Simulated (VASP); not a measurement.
Runs of VASP 6.6.1 on ScAlN2. The structure is that of space group P3m1 (No. 156), or close to it. The cells are those of the table. 

```csv
cell,gap on the mesh (eV),pressure (GPa),largest force (eV/Å)
"a = 3.322, b = 3.322, c = 5.167 Å, angles 90.0, 90.0, 120.0°, 4 atoms",3.19,3.2,0.15
"a = 3.208, b = 3.208, c = 4.988 Å, angles 90.0, 90.0, 120.0°, 4 atoms",3.30,(b),0.67
"a = 3.430, b = 3.430, c = 5.333 Å, angles 90.0, 90.0, 120.0°, 4 atoms",2.68,-10.6,0.25
"a = 3.377, b = 3.377, c = 5.251 Å, angles 90.0, 90.0, 120.0°, 4 atoms",(a),-4.6,0.10
"a = 3.266, b = 3.266, c = 5.079 Å, angles 90.0, 90.0, 120.0°, 4 atoms",(c),13.1,0.38
```

Alike in all rows: task single point; level PBE; potentials or basis VASP PAW PBE potentials, release 64 (Al, Sc_sv, N); no spin polarisation; k mesh 6 × 6 × 2; cutoff (eV) 600; smearing gaussian 0.01 eV.

Q: Fill in the values left out.

A: (a) 2.96; (b) 25.6; (c) 3.25.

Caveats: all runs use coarse meshes.

A k mesh can miss the band edges.

Cost: 5 timed runs behind this (PBE single point; inputs of 4 atoms) took 9.9 to 10 s of wall time each (median 10 s), on one MPI rank of Intel Xeon 6975P-C (Granite Rapids). Launch command: `mpirun -np 1 vasp_std > vasp.out`. The hosts were shared with other jobs, which can slow a run.
